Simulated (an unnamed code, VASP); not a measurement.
**AlNi3 in VASP and in the unnamed code**

```
CELL_PARAMETERS angstrom
0.00000 2.82202 2.82202
2.82202 0.00000 2.82202
2.82202 2.82202 0.00000
ATOMIC_POSITIONS crystal
Al 0.50000 0.50000 0.50000
Ni 0.25000 0.25000 0.25000
Ni 0.00000 0.00000 0.00000
Ni 0.75000 0.75000 0.75000
```

Alike in both runs: task single point; functional LDA; k mesh 14 × 14 × 14; occupations gaussian, width 0.15 eV; no spin polarisation.

|  | VASP | unnamed code |
| --- | --- | --- |
| version | VASP 6.6.1 | unnamed code |
| potentials or method | VASP PAW LDA potentials, release 64 (Al, Ni), cutoff 520 eV | scalar-relativistic, plane waves, PAW |
| valence electrons in the cell | 33 | 57 |

|  | VASP | unnamed code | unnamed code less VASP |
| --- | --- | --- | --- |
| gap on the k mesh at the Fermi level (eV) | none | none | - |
| pressure (GPa) | -10.8 | -11.1 | -0.25 |

LDA's correlation is that of Perdew and Zunger in VASP and of Perdew and Wang (1992) in the unnamed code. A gap of «none» marks a metal or a gap that the smearing closes. VASP's potentials hold 33 valence electrons a cell and the unnamed code's 57, so a difference there can come from the potentials and not from the codes.

Time and hardware:

|  | VASP | unnamed code |
| --- | --- | --- |
| wall time | not given | 7.9 s |
| run on | 1 core | 4 threads |
| processor | Intel Xeon 6975P-C (Granite Rapids) | Arm Neoverse N1 |
| launch command | `mpirun -np 1 vasp_std > vasp.out` | `dft run input.yaml --threads 4 --pin off --max-ram 8192MiB --backend cpu --events-out ev --progress --plain --runs-dir out` |

Each time is that of a single run on a host shared with other jobs, which can slow it. A time includes anything else that the run computed. The unnamed code was a development build.
